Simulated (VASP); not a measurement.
A run of VASP 6.6.1 is set up as follows.

Contents of INCAR:

```
SYSTEM = Si
PREC = Accurate
ENCUT = 450
EDIFF = 1E-7
ISMEAR = 0
SIGMA = 0.02
LREAL = .False.
LASPH = .True.
NELM = 120
ALGO = Normal
ISIF = 2
LWAVE = .False.
LCHARG = .False.
GGA = PS
IBRION = 2
NSW = 60
EDIFFG = -0.002
GGA_COMPAT = .False.
NELMIN = 4
```

The input KPOINTS:

```
Automatic mesh
0
Gamma
  10 10 10
  0 0 0
```

Contents of POSCAR:

```
Si
1.0
    0.0000000000      2.7711670390      2.6730548290
    2.7711670390      0.0000000000      2.6730548290
    2.7711670390      2.7711670390      0.0000000000
Si
2
Direct
    0.0000000000      0.0000000000      0.0000000000
    0.2500000000      0.2500000000      0.2500000000
```

Potentials or basis: VASP PAW PBE potentials, release 64 (Si).

The run is started by

```console
$ cat potpaw_PBE.64/Si/POTCAR > POTCAR
$ mpirun -np 1 vasp_std > vasp.out
```

Task: Estimate the band gap on the k mesh.

Result: 0.14 eV (least direct gap 2.26 eV).

Stress tensor (GPa, compression positive):
```
-3.09  0.00  0.00
 0.00 -3.09  0.00
 0.00  0.00  0.10
```

Caveat: the cell differs from its parent crystal (strained cell); the PAW data sets were made with another functional, which shifts forces and pressure a little. A k mesh can miss the band edges.

Timing: the PBEsol relaxation behind this (2 atoms in its input) took 46 s (wall time) on one MPI rank of AMD EPYC 7R13. The host was shared with other jobs, which can slow a run.
